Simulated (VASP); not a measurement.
# Rh (Fm-3m) in VASP: single point with LDA

Aim: the single point of Rh with LDA.

Program: VASP 6.6.1. These are calculated values, not measurements. Logs are shortened: lines on timing, memory, paths and dates and some standing lists are left out, and cuts for length are marked.

## (1) The cell of the first run

It takes space group Fm-3m (No. 225, cubic). Conventional cell: a = 3.754 Å, b = 3.754 Å, c = 3.754 Å, α = 90.00°, β = 90.00°, γ = 90.00°. Within 3.5 Å of Rh (site symmetry m-3m) lie 12 Rh at 2.65 Å.

## (2) Single point, LDA

Contents of INCAR:

```
SYSTEM = Rh
PREC = Accurate
ENCUT = 500
EDIFF = 1E-6
ISMEAR = 0
SIGMA = 0.1
LREAL = .False.
LASPH = .True.
NELM = 120
ALGO = Normal
ISIF = 2
LWAVE = .False.
LCHARG = .True.
GGA = CA
LELF = .True.
LVHAR = .True.
NBANDS = 14
GGA_COMPAT = .False.
```

Contents of KPOINTS:

```
Automatic mesh
0
Gamma
  18 18 18
  0 0 0
```

Contents of POSCAR:

```
Rh
1.0
    0.0000000000      1.8768970471      1.8768970471
    1.8768970471      0.0000000000      1.8768970471
    1.8768970471      1.8768970471      0.0000000000
Rh
1
Direct
    0.0000000000      0.0000000000      0.0000000000
```

Potentials or basis: VASP PAW LDA potentials, release 64 (Rh_pv).

On the command line:

```bash
$ cat potpaw_LDA.64/Rh_pv/POTCAR > POTCAR
$ mpirun -np 1 vasp_std > vasp.out
```

OUTCAR:

```text
SYSTEM = Rh
   PREC = Accurate
   ENCUT = 500
   EDIFF = 1E-6
   ISMEAR = 0
   LREAL = .False.
   LASPH = .True.
   NELM = 120
   ISIF = 2
   GGA = CA

 ion  position               nearest neighbor table
   1  0.000  0.000  0.000-

  LATTYP: Found a face centered cubic cell.
 ALAT       =     3.7537940942

  Lattice vectors:

 A1 = (   0.0000000000,   1.8768970471,   1.8768970471)
 A2 = (   1.8768970471,   0.0000000000,   1.8768970471)
 A3 = (   1.8768970471,   1.8768970471,   0.0000000000)

Analysis of symmetry for initial positions (statically):
=====================================================================
 Subroutine PRICEL returns:
 Original cell was already a primitive cell.

 Routine SETGRP: Setting up the symmetry group for a
 face centered cubic supercell.

 Subroutine GETGRP returns: Found 48 space group operations
 (whereof 48 operations were pure point group operations)
 out of a pool of 48 trial point group operations.

The static configuration has the point symmetry O_h .

Analysis of symmetry for dynamics (positions and initial velocities):
=====================================================================
 Subroutine PRICEL returns:
 Original cell was already a primitive cell.

 Routine SETGRP: Setting up the symmetry group for a
 face centered cubic supercell.

 Subroutine GETGRP returns: Found 48 space group operations
 (whereof 48 operations were pure point group operations)
 out of a pool of 48 trial point group operations.

The dynamic configuration has the point symmetry O_h .

 Subroutine INISYM returns: Found 48 space group operations
 (whereof 48 operations are pure point group operations),
 and found     1 'primitive' translations

----------------------------------------------------------------------------------------

                                     Primitive cell

  volume of cell :      13.2237

  direct lattice vectors                    reciprocal lattice vectors
     0.000000000  1.876897047  1.876897047    -0.266397137  0.266397137  0.266397137
     1.876897047  0.000000000  1.876897047     0.266397137 -0.266397137  0.266397137
     1.876897047  1.876897047  0.000000000     0.266397137  0.266397137 -0.266397137

  length of vectors
     2.654333259  2.654333259  2.654333259     0.461413376  0.461413376  0.461413376

  position of ions in fractional coordinates (direct lattice)
     0.000000000  0.000000000  0.000000000

  ion indices of the primitive-cell ions
   primitive index   ion index
                 1           1

----------------------------------------------------------------------------------------

 KPOINTS: Automatic mesh

Automatic generation of k-mesh.
 Grid dimensions read from file:
 generate k-points for:   18   18   18

 Generating k-lattice:

  Cartesian coordinates                     Fractional coordinates (reciprocal lattice)
    -0.014799841  0.014799841  0.014799841     0.055555556  0.000000000  0.000000000
     0.014799841 -0.014799841  0.014799841     0.000000000  0.055555556  0.000000000
     0.014799841  0.014799841 -0.014799841     0.000000000  0.000000000  0.055555556

  Length of vectors
     0.025634076  0.025634076  0.025634076

  Shift w.r.t. Gamma in fractional coordinates (k-lattice)
     0.000000000  0.000000000  0.000000000

 Subroutine IBZKPT returns following result:
 ===========================================

 Found    195 irreducible k-points:

 Following reciprocal coordinates:
            Coordinates               Weight
  0.000000  0.000000  0.000000      1.000000
  0.055556  0.000000  0.000000      8.000000
  0.111111  0.000000  0.000000      8.000000
  0.166667  0.000000  0.000000      8.000000
  0.222222  0.000000  0.000000      8.000000
  0.277778  0.000000  0.000000      8.000000
[... 16 lines left out ...]
 -0.277778  0.055556  0.000000     24.000000
 -0.222222  0.055556  0.000000     24.000000
 [... further k-points ...]
   k-points           NKPTS =    195   k-points in BZ     NKDIM =    195   number of bands    NBANDS=     14
   number of dos      NEDOS =    301   number of ions     NIONS =      1
   total plane-waves  NPLWV =   8000
   dimension x,y,z NGX =    20 NGY =   20 NGZ =   20
   dimension x,y,z NGXF=    40 NGYF=   40 NGZF=   40
   ions per type =               1
   NGX,Y,Z   is equivalent  to a cutoff of  12.53, 12.53, 12.53 a.u.
   NGXF,Y,Z  is equivalent  to a cutoff of  25.05, 25.05, 25.05 a.u.
 SYSTEM =  Rh
   PREC   = accura    normal or accurate (medium, high low for compatibility)
   ISTART =      0    job   : 0-new  1-cont  2-samecut
   ICHARG =      2    charge: 1-file 2-atom 10-const
   ISPIN  =      1    spin polarized calculation?
   LNONCOLLINEAR =      F non collinear calculations
   LSORBIT =      F    spin-orbit coupling
   LASPH  =      T    aspherical Exc in radial PAW
   ENCUT  =  500.0 eV  36.75 Ry    6.06 a.u.   4.84  4.84  4.84*2*pi/ulx,y,z
   NELM   =    120;   NELMIN=  2; NELMDL= -5     # of ELM steps
   EDIFF  = 0.1E-05   stopping-criterion for ELM
   LREAL  =      F    real-space projection
   EDIFFG = 0.1E-04   stopping-criterion for IOM
   NSW    =      0    number of steps for IOM
   IBRION =     -1    ionic relax: 0-MD 1-quasi-New 2-CG
   NFREE  =      0    steps in history (QN), initial steepest desc. (CG)
   ISIF   =      2    stress and relaxation
   ISYM   =      2    0-nonsym 1-usesym 2-fastsym
   POTIM  = 0.5000    time-step for ionic-motion
   TEBEG  =    0.0;   TEEND  =   0.0 temperature during run
   PSTRESS=    0.0 pullay stress
   NELECT =      15.0000    total number of electrons
   NUPDOWN=      -1.0000    fix difference up-down
   EMIN   =  10.00;   EMAX   =-10.00  energy-range for DOS
   EFERMI =   0.00;   METHOD = LEGACY
   ISMEAR =     0;   SIGMA  =   0.10  broadening in eV -4-tet -1-fermi 0-gaus
   EFERMI_NEDOS =   21; number of points for ismear=-14 and -15
   IALGO  =     38    algorithm
   IMIX   =      4    mixing-type and parameters
     AMIX     =   0.40;   BMIX     =  1.00
     AMIX_MAG =   1.60;   BMIX_MAG =  1.00
  volume/ion in A,a.u.               =      13.22        89.24
  Fermi-wavevector in a.u.,A,eV,Ry     =   1.707346  3.226416 39.661382  2.915029
  Thomas-Fermi vector in A             =   2.786215
   LORBIT       =      0    0 simple, 1 ext, 2 COOP (PROOUT), +10 PAW based schemes
   GGA     = CA    functional components
   LHFCALC =     F    Hartree Fock is set to
   AEXX    =    0.0000 exact exchange contribution
   IVDW    =     0    specifies the selected vdW correction
   LEPSILON=     F    determine dielectric tensor
   LRPA    =     F    only Hartree local field effects (RPA)
 non-spin polarized calculation
 Gauss-broadening in eV      SIGMA  =   0.10
  energy-cutoff  :      500.00
  volume of cell :       13.22
 maximum number of plane-waves:       347
   NGX =  9   NGY =  9   NGZ =  9

 number of electron      15.0000002 magnetization

 Free energy of the ion-electron system (eV)
  ---------------------------------------------------
  ext. energy  EPLUGINS =         0.00000000
  ---------------------------------------------------
  free energy    TOTEN  =        -8.68681649 eV

  energy without entropy =       -8.68048326  energy(sigma->0) =       -8.68364987

 E-fermi :  12.4537     XC(G=0): -14.6017

 val. band max:       12.4457350065   @ k =   0.5000   0.2222   0.1111
 cond. band min:      12.4542770696   @ k =  -0.4444   0.3333   0.1667
 fundamental gap:      0.0085420631
 Fermi energy:        12.4536655002

 k-point     1 :       0.0000    0.0000    0.0000
  band No.  band energies     occupation
      1     -33.7914      2.00000
      2     -33.7914      2.00000
      3     -33.7914      2.00000
      4       4.1269      2.00000
      5       9.1405      2.00000
      6       9.1405      2.00000
      7       9.1405      2.00000
      8      11.3992      2.00000
      9      11.3992      2.00000
     10      28.3559      0.00000
     11      32.6750      0.00000
     12      33.9854      0.00000
     13      33.9854      0.00000
     14      33.9854      0.00000

 k-point     2 :       0.0556    0.0000    0.0000
  band No.  band energies     occupation
      1     -33.8182      2.00000
      2     -33.7950      2.00000
      3     -33.7950      2.00000
      4       4.2568      2.00000
      5       9.0807      2.00000
      6       9.1925      2.00000
      7       9.1925      2.00000
      8      11.3688      2.00000
      9      11.3688      2.00000
     10      28.5530      0.00000
     11      32.6738      0.00000
     12      33.2964      0.00000
     13      34.1815      0.00000
     14      34.1815      0.00000

 k-point     3 :       0.1111    0.0000    0.0000
  band No.  band energies     occupation
      1     -33.8948      2.00000
      2     -33.8052      2.00000
      3     -33.8052      2.00000
      4       4.6284      2.00000
      5       8.9321      2.00000
      6       9.3287      2.00000
      7       9.3287      2.00000
      8      11.3030      2.00000
      9      11.3030      2.00000
     10      29.0851      0.00000
     11      31.8487      0.00000
     12      32.6775      0.00000
     13      34.7519      0.00000
     14      34.7519      0.00000
[... 324 lines left out ...]
 k-point    23 :      -0.2778    0.0556    0.0000
  band No.  band energies     occupation
      1     -34.3465      2.00000
      2     -33.8960      2.00000
      3     -33.8587      2.00000
      4       6.2340      2.00000
      5       9.2975      2.00000
      6       9.5077      2.00000
      7       9.5315      2.00000
      8      11.5744      2.00000
      9      12.3912      1.62279
     10      26.4372      0.00000
     11      29.8132      0.00000
     12      32.6762      0.00000
     13      35.5091      0.00000
     14      37.8384      0.00000

 k-point    24 :      -0.2222    0.0556    0.0000
  band No.  band energies     occupation
      1     -34.2043      2.00000
      2     -33.8751      2.00000
      3     -33.8379      2.00000
      4       5.9993      2.00000
      5       8.7889      2.00000
      6       9.5630      2.00000
      7       9.6167      2.00000
      8      11.1785      2.00000
      9      11.9119      2.00000
     10      28.1383      0.00000
     11      30.2766      0.00000
     12      32.6764      0.00000
     13      35.7238      0.00000
     14      37.5385      0.00000

 [... further k-points ...]

------------------------ aborting loop because EDIFF is reached ----------------------------------------

  FORCE on cell =-STRESS in cart. coord.  units (eV):
  Direction    XX          YY          ZZ          XY          YZ          ZX
  --------------------------------------------------------------------------------------
  -------------------------------------------------------------------------------------
  Total        0.0779889      0.0779889      0.0779889      0.0000000      0.0000000      0.0000000
  in kB        9.4491331      9.4491331      9.4491331      0.0000000      0.0000000      0.0000000
  external PRESSURE =       9.4491331 kB  Pullay stress =       0.0000000 kB

 VOLUME and BASIS-vectors are now :
 -----------------------------------------------------------------------------
  energy-cutoff  :      500.00
  volume of cell :       13.22
      direct lattice vectors                 reciprocal lattice vectors
     0.000000000  1.876897047  1.876897047    -0.266397137  0.266397137  0.266397137
     1.876897047  0.000000000  1.876897047     0.266397137 -0.266397137  0.266397137
     1.876897047  1.876897047  0.000000000     0.266397137  0.266397137 -0.266397137

 POSITION                                       TOTAL-FORCE (eV/Angst)
 -----------------------------------------------------------------------------------
      0.00000      0.00000      0.00000         0.000000      0.000000      0.000000
 -----------------------------------------------------------------------------------
    total drift:                                0.000000     -0.000000      0.000000

  FREE ENERGIE OF THE ION-ELECTRON SYSTEM (eV)
  ---------------------------------------------------
  free  energy   TOTEN  =        -8.6868164863 eV

  energy  without entropy=       -8.6804832569  energy(sigma->0) =       -8.68364987
```

Run time: 26 s. Hardware: 1 thread of Intel Xeon 8481C, shared host; peak memory 0.14 GiB.

Results:

- Free energy: -8.6868 eV
- Pressure: 0.9 GPa
- Band gap on the k mesh: zero (an odd number of electrons rules out a gap without spin polarisation)

Levels at points of the mesh, in eV from the Fermi level:
```csv
k point,band 5,band 6,band 7,band 8,band 9,band 10
"(0.00, 0.00, 0.00)",-3.31,-3.31,-3.31,-1.05,-1.05,15.90
"(0.50, 0.00, 0.00)",-3.39,-3.39,0.61,0.61,0.65,8.99
"(0.50, 0.50, 0.00)",-6.36,0.60,1.05,1.05,3.25,12.74
```
